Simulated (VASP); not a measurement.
# Ti3Al (P6_3/mmc) in VASP: single point with LDA

Aim: the single point of Ti3Al with LDA.

All numbers are computed with VASP 6.6.1; they aren't measurements. Logs are shortened: lines on timing, memory, paths and dates and some standing lists are left out, and cuts for length are marked.

## (1) The cell of the first run

Symmetry: P6_3/mmc, No. 194, hexagonal system. Conventional cell: a = 5.768 Å, b = 5.768 Å, c = 4.642 Å, α = 90.00°, β = 90.00°, γ = 120.00°. Ti (site symmetry mm2) has 8 Ti at 2.83 to 2.93 Å and 4 Al at 2.84 to 2.88 Å within 3.7 Å. Within 3.7 Å of Al (site symmetry -6m2) lie 12 Ti at 2.84 to 2.88 Å.

## (2) Single point, LDA

Contents of INCAR:

```
SYSTEM = Ti3Al
PREC = Accurate
ENCUT = 500
EDIFF = 1E-6
ISMEAR = 0
SIGMA = 0.1
LREAL = .False.
LASPH = .True.
NELM = 120
ALGO = Normal
ISIF = 2
LWAVE = .False.
LCHARG = .False.
GGA = CA
NBANDS = 49
GGA_COMPAT = .False.
```

Contents of KPOINTS:

```
Automatic mesh
0
Gamma
  9 9 8
  0 0 0
```

Contents of POSCAR:

```
Ti3Al
1.0
    5.7680300001      0.0000000000      0.0000000000
   -2.8840150001      4.9952605099      0.0000000000
    0.0000000000      0.0000000000      4.6424100000
Ti Al
6 2
Direct
    0.8304196168      0.6608392336      0.2500000000
    0.1695803832      0.8304196168      0.7500000000
    0.3391607664      0.1695803832      0.2500000000
    0.1695803832      0.3391607664      0.7500000000
    0.8304196168      0.1695803832      0.2500000000
    0.6608392336      0.8304196168      0.7500000000
    0.3333333333      0.6666666667      0.2500000000
    0.6666666667      0.3333333333      0.7500000000
```

Potentials or basis: VASP PAW LDA potentials, release 64 (Ti_sv, Al).

Launch:

```console
> cat potpaw_LDA.64/Ti_sv/POTCAR potpaw_LDA.64/Al/POTCAR > POTCAR
> mpirun -np 1 vasp_std > vasp.out
```

OUTCAR:

```text
SYSTEM = Ti3Al
   PREC = Accurate
   ENCUT = 500
   EDIFF = 1E-6
   ISMEAR = 0
   LREAL = .False.
   LASPH = .True.
   NELM = 120
   ISIF = 2
   GGA = CA

 ion  position               nearest neighbor table
   1  0.830  0.661  0.250-   3 2.83   5 2.83   8 2.84   8 2.84   2 2.87   2 2.87   6 2.87   6 2.87
                             7 2.88   7 2.88
   2  0.170  0.830  0.750-   6 2.83   4 2.83   7 2.84   7 2.84   1 2.87   1 2.87   3 2.87   3 2.87
                             8 2.88   8 2.88
   3  0.339  0.170  0.250-   1 2.83   5 2.83   8 2.84   8 2.84   2 2.87   2 2.87   4 2.87   4 2.87
                             7 2.88   7 2.88
   4  0.170  0.339  0.750-   6 2.83   2 2.83   7 2.84   7 2.84   5 2.87   5 2.87   3 2.87   3 2.87
                             8 2.88   8 2.88
   5  0.830  0.170  0.250-   3 2.83   1 2.83   8 2.84   8 2.84   4 2.87   4 2.87   6 2.87   6 2.87
                             7 2.88   7 2.88
   6  0.661  0.830  0.750-   4 2.83   2 2.83   7 2.84   7 2.84   5 2.87   5 2.87   1 2.87   1 2.87
                             8 2.88   8 2.88
   7  0.333  0.667  0.250-   2 2.84   2 2.84   6 2.84   6 2.84   4 2.84   4 2.84   1 2.88   3 2.88
                             5 2.88   5 2.88   1 2.88   3 2.88
   8  0.667  0.333  0.750-   5 2.84   5 2.84   3 2.84   3 2.84   1 2.84   1 2.84   4 2.88   6 2.88
                             2 2.88   2 2.88   4 2.88   6 2.88

  LATTYP: Found a hexagonal cell.
 ALAT       =     5.7680300001
 C/A-ratio  =     0.8048519165

  Lattice vectors:

 A1 = (   5.7680300001,   0.0000000000,   0.0000000000)
 A2 = (  -2.8840150001,   4.9952605099,   0.0000000000)
 A3 = (   0.0000000000,   0.0000000000,   4.6424100000)

Analysis of symmetry for initial positions (statically):
=====================================================================
 Subroutine PRICEL returns:
 Original cell was already a primitive cell.

 Routine SETGRP: Setting up the symmetry group for a
 hexagonal supercell.

 Subroutine GETGRP returns: Found 24 space group operations
 (whereof 12 operations were pure point group operations)
 out of a pool of 24 trial point group operations.

The static configuration has the point symmetry D_3d.
 The point group associated with its full space group is D_6h.

Analysis of symmetry for dynamics (positions and initial velocities):
=====================================================================
 Subroutine PRICEL returns:
 Original cell was already a primitive cell.

 Routine SETGRP: Setting up the symmetry group for a
 hexagonal supercell.

 Subroutine GETGRP returns: Found 24 space group operations
 (whereof 12 operations were pure point group operations)
 out of a pool of 24 trial point group operations.

The dynamic configuration has the point symmetry D_3d.
 The point group associated with its full space group is D_6h.

 Subroutine INISYM returns: Found 24 space group operations
 (whereof 12 operations are pure point group operations),
 and found     1 'primitive' translations

----------------------------------------------------------------------------------------

                                     Primitive cell

  volume of cell :     133.7609

  direct lattice vectors                    reciprocal lattice vectors
     5.768030000  0.000000000  0.000000000     0.173369417  0.100094880  0.000000000
    -2.884015000  4.995260510  0.000000000     0.000000000  0.200189759  0.000000000
     0.000000000  0.000000000  4.642410000     0.000000000  0.000000000  0.215405361

  length of vectors
     5.768030000  5.768030000  4.642410000     0.200189759  0.200189759  0.215405361

  position of ions in fractional coordinates (direct lattice)
     0.830419617  0.660839234  0.250000000
     0.169580383  0.830419617  0.750000000
     0.339160766  0.169580383  0.250000000
     0.169580383  0.339160766  0.750000000
     0.830419617  0.169580383  0.250000000
     0.660839234  0.830419617  0.750000000
     0.333333333  0.666666667  0.250000000
     0.666666667  0.333333333  0.750000000

  ion indices of the primitive-cell ions
   primitive index   ion index
                 1           1
                 2           2
                 3           3
                 4           4
                 5           5
                 6           6
                 7           7
                 8           8

----------------------------------------------------------------------------------------

 KPOINTS: Automatic mesh

Automatic generation of k-mesh.
 Grid dimensions read from file:
 generate k-points for:    9    9    8

 Generating k-lattice:

  Cartesian coordinates                     Fractional coordinates (reciprocal lattice)
     0.019263269  0.011121653  0.000000000     0.111111111  0.000000000  0.000000000
     0.000000000  0.022243307  0.000000000     0.000000000  0.111111111  0.000000000
     0.000000000  0.000000000  0.026925670     0.000000000  0.000000000  0.125000000

  Length of vectors
     0.022243307  0.022243307  0.026925670

  Shift w.r.t. Gamma in fractional coordinates (k-lattice)
     0.000000000  0.000000000  0.000000000

 Subroutine IBZKPT returns following result:
 ===========================================

 Found     60 irreducible k-points:

 Following reciprocal coordinates:
            Coordinates               Weight
  0.000000  0.000000  0.000000      1.000000
  0.111111 -0.000000  0.000000      6.000000
  0.222222  0.000000  0.000000      6.000000
  0.333333 -0.000000  0.000000      6.000000
  0.444444  0.000000  0.000000      6.000000
  0.111111  0.111111  0.000000      6.000000
[... 16 lines left out ...]
  0.333333  0.222222  0.125000     24.000000
  0.333333  0.333333  0.125000      4.000000
 [... further k-points ...]
   k-points           NKPTS =     60   k-points in BZ     NKDIM =     60   number of bands    NBANDS=     49
   number of dos      NEDOS =    301   number of ions     NIONS =      8
   total plane-waves  NPLWV =  63504
   dimension x,y,z NGX =    42 NGY =   42 NGZ =   36
   dimension x,y,z NGXF=    84 NGYF=   84 NGZF=   72
   ions per type =               6   2
   NGX,Y,Z   is equivalent  to a cutoff of  12.11, 12.11, 12.89 a.u.
   NGXF,Y,Z  is equivalent  to a cutoff of  24.21, 24.21, 25.78 a.u.
 SYSTEM =  Ti3Al
   PREC   = accura    normal or accurate (medium, high low for compatibility)
   ISTART =      0    job   : 0-new  1-cont  2-samecut
   ICHARG =      2    charge: 1-file 2-atom 10-const
   ISPIN  =      1    spin polarized calculation?
   LNONCOLLINEAR =      F non collinear calculations
   LSORBIT =      F    spin-orbit coupling
   LASPH  =      T    aspherical Exc in radial PAW
   ENCUT  =  500.0 eV  36.75 Ry    6.06 a.u.  10.52 10.52  8.46*2*pi/ulx,y,z
   NELM   =    120;   NELMIN=  2; NELMDL= -5     # of ELM steps
   EDIFF  = 0.1E-05   stopping-criterion for ELM
   LREAL  =      F    real-space projection
   EDIFFG = 0.1E-04   stopping-criterion for IOM
   NSW    =      0    number of steps for IOM
   IBRION =     -1    ionic relax: 0-MD 1-quasi-New 2-CG
   NFREE  =      0    steps in history (QN), initial steepest desc. (CG)
   ISIF   =      2    stress and relaxation
   ISYM   =      2    0-nonsym 1-usesym 2-fastsym
   POTIM  = 0.5000    time-step for ionic-motion
   TEBEG  =    0.0;   TEEND  =   0.0 temperature during run
   PSTRESS=    0.0 pullay stress
   NELECT =      78.0000    total number of electrons
   NUPDOWN=      -1.0000    fix difference up-down
   EMIN   =  10.00;   EMAX   =-10.00  energy-range for DOS
   EFERMI =   0.00;   METHOD = LEGACY
   ISMEAR =     0;   SIGMA  =   0.10  broadening in eV -4-tet -1-fermi 0-gaus
   EFERMI_NEDOS =   21; number of points for ismear=-14 and -15
   IALGO  =     38    algorithm
   IMIX   =      4    mixing-type and parameters
     AMIX     =   0.40;   BMIX     =  1.00
     AMIX_MAG =   1.60;   BMIX_MAG =  1.00
  volume/ion in A,a.u.               =      16.72       112.83
  Fermi-wavevector in a.u.,A,eV,Ry     =   1.367718  2.584613 25.451783  1.870653
  Thomas-Fermi vector in A             =   2.493746
   LORBIT       =      0    0 simple, 1 ext, 2 COOP (PROOUT), +10 PAW based schemes
   GGA     = CA    functional components
   LHFCALC =     F    Hartree Fock is set to
   AEXX    =    0.0000 exact exchange contribution
   IVDW    =     0    specifies the selected vdW correction
   LEPSILON=     F    determine dielectric tensor
   LRPA    =     F    only Hartree local field effects (RPA)
 non-spin polarized calculation
 Gauss-broadening in eV      SIGMA  =   0.10
  energy-cutoff  :      500.00
  volume of cell :      133.76
 maximum number of plane-waves:      3421
 NGX is ok and might be reduce to    42

 number of electron      78.0000018 magnetization

 Free energy of the ion-electron system (eV)
  ---------------------------------------------------
  ext. energy  EPLUGINS =         0.00000000
  ---------------------------------------------------
  free energy    TOTEN  =       -61.80840247 eV

  energy without entropy =      -61.78234948  energy(sigma->0) =      -61.79537598

 E-fermi :   7.9453     XC(G=0): -11.5536

 val. band max:        7.9426494048   @ k =   0.1111  -0.0000   0.0000
 cond. band min:       7.9476599422   @ k =   0.2222   0.0000   0.5000
 fundamental gap:      0.0050105374
 Fermi energy:         7.9452533003

 k-point     1 :       0.0000    0.0000    0.0000
  band No.  band energies     occupation
      1     -47.9680      2.00000
      2     -47.8702      2.00000
      3     -47.8702      2.00000
      4     -47.8685      2.00000
      5     -47.8224      2.00000
      6     -47.8224      2.00000
[... 41 lines left out ...]
     48      10.0923      0.00000
     49      10.1182      0.00000

 k-point     2 :       0.1111   -0.0000    0.0000
  band No.  band energies     occupation
      1     -47.9654      2.00000
      2     -47.8734      2.00000
      3     -47.8703      2.00000
      4     -47.8677      2.00000
      5     -47.8228      2.00000
      6     -47.8224      2.00000
[... 1136 lines left out ...]
 k-point    24 :       0.3333    0.3333    0.1250
  band No.  band energies     occupation
      1     -47.9204      2.00000
      2     -47.8997      2.00000
      3     -47.8997      2.00000
      4     -47.8366      2.00000
      5     -47.8366      2.00000
      6     -47.8296      2.00000
[... 41 lines left out ...]
     48       9.7987      0.00000
     49      10.0251      0.00000

 [... further k-points ...]

------------------------ aborting loop because EDIFF is reached ----------------------------------------

  FORCE on cell =-STRESS in cart. coord.  units (eV):
  Direction    XX          YY          ZZ          XY          YZ          ZX
  --------------------------------------------------------------------------------------
  -------------------------------------------------------------------------------------
  Total       -6.8156657     -6.8156657     -5.9773575      0.0000000      0.0000000      0.0000000
  in kB      -81.6375044    -81.6375044    -71.5963141      0.0000000      0.0000000      0.0000000
  external PRESSURE =     -78.2904410 kB  Pullay stress =       0.0000000 kB

 VOLUME and BASIS-vectors are now :
 -----------------------------------------------------------------------------
  energy-cutoff  :      500.00
  volume of cell :      133.76
      direct lattice vectors                 reciprocal lattice vectors
     5.768030000  0.000000000  0.000000000     0.173369417  0.100094880  0.000000000
    -2.884015000  4.995260510  0.000000000     0.000000000  0.200189759  0.000000000
     0.000000000  0.000000000  4.642410000     0.000000000  0.000000000  0.215405361

 POSITION                                       TOTAL-FORCE (eV/Angst)
 -----------------------------------------------------------------------------------
      2.88402      3.30106      1.16060        -0.000000      0.004370     -0.000000
     -1.41680      4.14816      3.48181        -0.003784      0.002185      0.000000
      1.46722      0.84710      1.16060        -0.003784     -0.002185     -0.000000
     -0.00000      1.69420      3.48181         0.000000     -0.004370      0.000000
      4.30081      0.84710      1.16060         0.003784     -0.002185     -0.000000
      1.41680      4.14816      3.48181         0.003784      0.002185      0.000000
     -0.00000      3.33017      1.16060         0.000000     -0.000000      0.000000
      2.88402      1.66509      3.48181         0.000000     -0.000000      0.000000
 -----------------------------------------------------------------------------------
    total drift:                               -0.000001      0.000000     -0.000000

  FREE ENERGIE OF THE ION-ELECTRON SYSTEM (eV)
  ---------------------------------------------------
  free  energy   TOTEN  =       -61.8084024705 eV

  energy  without entropy=      -61.7823494825  energy(sigma->0) =      -61.79537598
```

Wall time 13 min (1 thread of Oxide Virtual Turin-like, shared host); peak memory 0.34 GiB.

Results:

```
Free energy            : -61.8084 eV
Pressure               : -7.8 GPa
Largest force          : 0.004 eV/Å
Band gap on the k mesh : zero (bands 39 and 40 overlap by 0.26 eV)
```

Forces on the atoms (eV/Å):
```
Ti   0.000  0.004  0.000
Ti  -0.004  0.002  0.000
Ti  -0.004 -0.002  0.000
Ti   0.000 -0.004  0.000
Ti   0.004 -0.002  0.000
Ti   0.004  0.002  0.000
Al   0.000  0.000  0.000
Al   0.000  0.000  0.000
```

Levels at points of the mesh, in eV from the Fermi level:
| k point | band 35 | band 36 | band 37 | band 38 | band 39 | band 40 | band 41 | band 42 | band 43 | band 44 |
| --- | --- | --- | --- | --- | --- | --- | --- | --- | --- | --- |
| (0.00, 0.00, 0.00) | -1.21 | -0.88 | -0.88 | -0.46 | -0.17 | 0.04 | 0.69 | 0.72 | 0.72 | 0.95 |
| (0.00, 0.00, 0.50) | -0.62 | -0.62 | -0.48 | -0.48 | -0.03 | -0.03 | 0.51 | 0.51 | 0.51 | 0.51 |

Caveat: the cell stands under tension.
